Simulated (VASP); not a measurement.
# Zn in VASP: a series of runs

Runs on Zn. Level: LDA. Tasks: single point.

Everything below comes from runs of VASP 6.6.1. Logs are shortened: lines on timing, memory, paths and dates and some standing lists are left out, and cuts for length are marked.

### 1 The cell of the first run

The typed cell holds 2 atoms: a = 2.681 Å, b = 2.681 Å, c = 4.728 Å, α = 104.15°, β = 104.15°, γ = 124.66°.

### 2 Single point, LDA (11.88 Å³/atom)

The input, INCAR:

```
SYSTEM = Zn
  ALGO = Normal
  EDIFF = 1E-6
  ENCUT = 520
  GGA = CA
  ISIF = 2
  ISMEAR = -1
  LASPH = .TRUE.
  LCHARG = .FALSE.
  LREAL = .FALSE.
  LWAVE = .FALSE.
  NBANDS = 19
  NELM = 80
  PREC = Accurate
  SIGMA = 0.1
```

The input, KPOINTS:

```
k-points
0
G
  17 17 9
  0 0 0
```

The input, POSCAR:

```
Zn
1.0
   -1.8277512809      1.5297341981      1.2268689325
    1.5297341981     -1.8277512809      1.2268689325
    3.0991555878      3.0991555878     -1.7726877655
Zn
2
Direct
    0.9505988317      0.0494011683      1.0000000000
    0.7994011683      0.2005988317      0.5000000000
```

Potentials or basis: VASP PAW LDA potentials, release 64 (Zn).

Run with:

```console
$ cat potpaw_LDA.64/Zn/POTCAR > POTCAR
$ mpirun -np 1 vasp_std > vasp.out
```

OUTCAR:

```text
SYSTEM = Zn
   EDIFF = 1E-6
   ENCUT = 520
   GGA = CA
   ISIF = 2
   ISMEAR = -1
   LASPH = .TRUE.
   LREAL = .FALSE.
   NELM = 80
   PREC = Accurate

 ion  position               nearest neighbor table
   1  0.951  0.049  0.000-   2 2.47   2 2.47   2 2.47   2 2.47   2 2.60   2 2.60
   2  0.799  0.201  0.500-   1 2.47   1 2.47   1 2.47   1 2.47   1 2.60   1 2.60

  Warning from LATTYP: Got some problem with cell dimensions!
  Tried to take original basis but could not verify dimensions!
  LATTYP: Found a base centered monoclinic cell.
 ALAT       =     2.4896702339
 B/A-ratio  =     1.9071608100
 C/A-ratio  =     1.6144809770
 COS(beta)  =    -0.0001543040

  Lattice vectors:

 A1 = (   1.8277512809,  -1.5297341981,  -1.2268689325)
 A2 = (  -1.5297341981,   1.8277512809,  -1.2268689325)
 A3 = (   2.8011385050,   2.8011385050,   0.6810500995)

Analysis of symmetry for initial positions (statically):
=====================================================================
 Subroutine PRICEL returns:
 Original cell was already a primitive cell.

 Routine SETGRP: Setting up the symmetry group for a
 base centered monoclinic supercell.

 Subroutine GETGRP returns: Found  4 space group operations
 (whereof  2 operations were pure point group operations)
 out of a pool of  4 trial point group operations.

The static configuration has the point symmetry C_2 .
 The point group associated with its full space group is C_2h.

Analysis of symmetry for dynamics (positions and initial velocities):
=====================================================================
 Subroutine PRICEL returns:
 Original cell was already a primitive cell.

 Routine SETGRP: Setting up the symmetry group for a
 base centered monoclinic supercell.

 Subroutine GETGRP returns: Found  4 space group operations
 (whereof  2 operations were pure point group operations)
 out of a pool of  4 trial point group operations.

The dynamic configuration has the point symmetry C_2 .
 The point group associated with its full space group is C_2h.

 Subroutine INISYM returns: Found  4 space group operations
 (whereof  2 operations are pure point group operations),
 and found     1 'primitive' translations

----------------------------------------------------------------------------------------

                                     Primitive cell

  volume of cell :      23.7583
[... 84 lines left out ...]
   LNONCOLLINEAR =      F non collinear calculations
   LSORBIT =      F    spin-orbit coupling
   LASPH  =      T    aspherical Exc in radial PAW
   ENCUT  =  520.0 eV  38.22 Ry    6.18 a.u.   4.98  4.98  8.79*2*pi/ulx,y,z
   NELM   =     80;   NELMIN=  2; NELMDL= -5     # of ELM steps
   EDIFF  = 0.1E-05   stopping-criterion for ELM
   LREAL  =      F    real-space projection
   EDIFFG = 0.1E-04   stopping-criterion for IOM
   NSW    =      0    number of steps for IOM
   IBRION =     -1    ionic relax: 0-MD 1-quasi-New 2-CG
   NFREE  =      0    steps in history (QN), initial steepest desc. (CG)
   ISIF   =      2    stress and relaxation
   ISYM   =      2    0-nonsym 1-usesym 2-fastsym
   POTIM  = 0.5000    time-step for ionic-motion
   TEBEG  =    0.0;   TEEND  =   0.0 temperature during run
   PSTRESS=    0.0 pullay stress
   NELECT =      24.0000    total number of electrons
   NUPDOWN=      -1.0000    fix difference up-down
   EMIN   =  10.00;   EMAX   =-10.00  energy-range for DOS
   EFERMI =   0.00;   METHOD = LEGACY
   ISMEAR =    -1;   SIGMA  =   0.10  broadening in eV -4-tet -1-fermi 0-gaus
   EFERMI_NEDOS =   21; number of points for ismear=-14 and -15
   IALGO  =     38    algorithm
   IMIX   =      4    mixing-type and parameters
     AMIX     =   0.40;   BMIX     =  1.00
     AMIX_MAG =   1.60;   BMIX_MAG =  1.00
  volume/ion in A,a.u.               =      11.88        80.16
  Fermi-wavevector in a.u.,A,eV,Ry     =   1.642631  3.104122 36.711736  2.698236
  Thomas-Fermi vector in A             =   2.732901
   LORBIT       =      0    0 simple, 1 ext, 2 COOP (PROOUT), +10 PAW based schemes
   GGA     = CA    functional components
   LHFCALC =     F    Hartree Fock is set to
   AEXX    =    0.0000 exact exchange contribution
   IVDW    =     0    specifies the selected vdW correction
   LEPSILON=     F    determine dielectric tensor
   LRPA    =     F    only Hartree local field effects (RPA)
 non-spin polarized calculation
  energy-cutoff  :      520.00
  volume of cell :       23.76
 maximum number of plane-waves:       660
   NGX =  9   NGY =  9   NGZ = 17

 number of electron      23.9999992 magnetization

 Free energy of the ion-electron system (eV)
  ---------------------------------------------------
  ext. energy  EPLUGINS =         0.00000000
  ---------------------------------------------------
  free energy    TOTEN  =        -3.54628740 eV

  energy without entropy =       -3.53606899  energy(sigma->0) =       -3.54117819

 E-fermi :   5.0831     XC(G=0): -13.2700

 val. band max:        5.0534234108   @ k =  -0.1176   0.1176   0.0000
 cond. band min:       5.0886736867   @ k =  -0.1176   0.0000   0.1111
 fundamental gap:      0.0352502759
 Fermi energy:         5.0830722753

 k-point     1 :       0.0000    0.0000    0.0000
  band No.  band energies     occupation
      1      -7.6612      2.00000
      2      -4.8415      2.00000
      3      -3.8219      2.00000
      4      -3.6622      2.00000
      5      -3.5396      2.00000
      6      -3.3923      2.00000
[... 505 lines left out ...]
      6      -3.4578      2.00000
[... 11 lines left out ...]
     18      25.4578      0.00000
     19      26.1827      0.00000

 [... further k-points ...]

------------------------ aborting loop because EDIFF is reached ----------------------------------------

  FORCE on cell =-STRESS in cart. coord.  units (eV):
  Direction    XX          YY          ZZ          XY          YZ          ZX
  --------------------------------------------------------------------------------------
  -------------------------------------------------------------------------------------
  Total        2.5622899      2.5622899      3.5333139      0.4100296     -0.0307150     -0.0307150
  in kB      172.7917943    172.7917943    238.2742286     27.6509509     -2.0713143     -2.0713142
  external PRESSURE =     194.6192724 kB  Pullay stress =       0.0000000 kB

 VOLUME and BASIS-vectors are now :
 -----------------------------------------------------------------------------
  energy-cutoff  :      520.00
  volume of cell :       23.76
      direct lattice vectors                 reciprocal lattice vectors
    -1.827751281  1.529734198  1.226868932    -0.023664357  0.274177586  0.437967412
     1.529734198 -1.827751281  1.226868932     0.274177586 -0.023664357  0.437967412
     3.099155588  3.099155588 -1.772687765     0.173379037  0.173379037  0.042115269

 POSITION                                       TOTAL-FORCE (eV/Angst)
 -----------------------------------------------------------------------------------
     -1.66189      1.36387      1.22687        -0.086954      0.086954      0.000000
      0.39533      2.40580      0.34053         0.086954     -0.086954     -0.000000
 -----------------------------------------------------------------------------------
    total drift:                                0.000000      0.000000     -0.000000

  FREE ENERGIE OF THE ION-ELECTRON SYSTEM (eV)
  ---------------------------------------------------
  free  energy   TOTEN  =        -3.5462873972 eV

  energy  without entropy=       -3.5360689887  energy(sigma->0) =       -3.54117819
```

stdout:

```text
POSCAR found type information on POSCAR Zn
 POSCAR found :  1 types and       2 ions
 scaLAPACK will be used
 LDA part: xc-table for (Slater(with rela. corr.)+CA(PZ))
 , standard interpolation
 POSCAR, INCAR and KPOINTS ok, starting setup
 FFT: planning ... GRIDC
 FFT: planning ... GRID_SOFT
 FFT: planning ... GRID
 WAVECAR not read
 entering main loop
```

It took 3 min on 1 thread of Intel Xeon Platinum 8488C (Sapphire Rapids), shared host; peak memory 0.33 GiB.

What came out:

| Quantity | Value |
| --- | --- |
| Free energy | -3.5463 eV |
| Pressure | 19.5 GPa |
| Largest force | 0.123 eV/Å |
| Band gap on the k mesh | zero (bands 12 and 13 overlap by 2.40 eV) |

Forces on the atoms (eV/Å):
```
Zn  -0.087  0.087  0.000
Zn   0.087 -0.087  0.000
```

Caveat: the stress differs along the axes, from 17 to 24 GPa.

### 3 Single point, LDA (12.42 Å³/atom)

This run uses another cell than the first one, of 12.42 Å³/atom.

The input, INCAR:

```
SYSTEM = Zn
PREC = Accurate
ENCUT = 520
EDIFF = 1E-6
ISMEAR = -1
SIGMA = 0.1
LREAL = .FALSE.
LASPH = .TRUE.
NELM = 60
ALGO = Normal
ISIF = 2
LWAVE = .FALSE.
LCHARG = .FALSE.
NBANDS = 19
```

The input, KPOINTS:

```
regular mesh
0
G
  17 17 9
  0 0 0
```

The input, POSCAR:

```
Zn
1.0
   -1.8550351733      1.5525694184      1.2451831092
    1.5525694184     -1.8550351733      1.2451831092
    3.1454184619      3.1454184619     -1.7991496931
Zn
2
Direct
    0.9505988317      0.0494011683      1.0000000000
    0.7994011683      0.2005988317      0.5000000000
```

Potentials or basis: VASP PAW LDA potentials, release 64 (Zn).

Run with:

```console
$ cat potpaw_LDA.64/Zn/POTCAR > POTCAR
$ mpirun -np 1 vasp_std > vasp.out
```

Wall time 2.8 min (1 thread of Intel Xeon Platinum 8488C (Sapphire Rapids), shared host); peak memory 0.34 GiB.

The run converged. Its results:

```
Free energy            : -3.6501 eV
Pressure               : 11.6 GPa
Largest force          : 0.076 eV/Å
Band gap on the k mesh : zero (bands 12 and 13 overlap by 2.44 eV)
```

Forces in eV/Å, atoms in the order of the input:
```
Zn  -0.054  0.054  0.000
Zn   0.054 -0.054  0.000
```

Stress tensor (GPa, compression positive):
```
10.02  1.80 -0.15
 1.80 10.02 -0.15
-0.15 -0.15 14.82
```

Levels at points of the mesh, in eV from the Fermi level:
| k point | band 10 | band 11 | band 12 | band 13 | band 14 | band 15 |
| --- | --- | --- | --- | --- | --- | --- |
| (0.00, 0.00, 0.00) | -7.75 | -7.53 | -3.48 | -0.31 | 14.02 | 15.49 |

Caveat: the cell stands under pressure.

(Part 1 of 2 ends here.)

The gap in the log of VASP goes by the Fermi energy; the results here count the filled bands.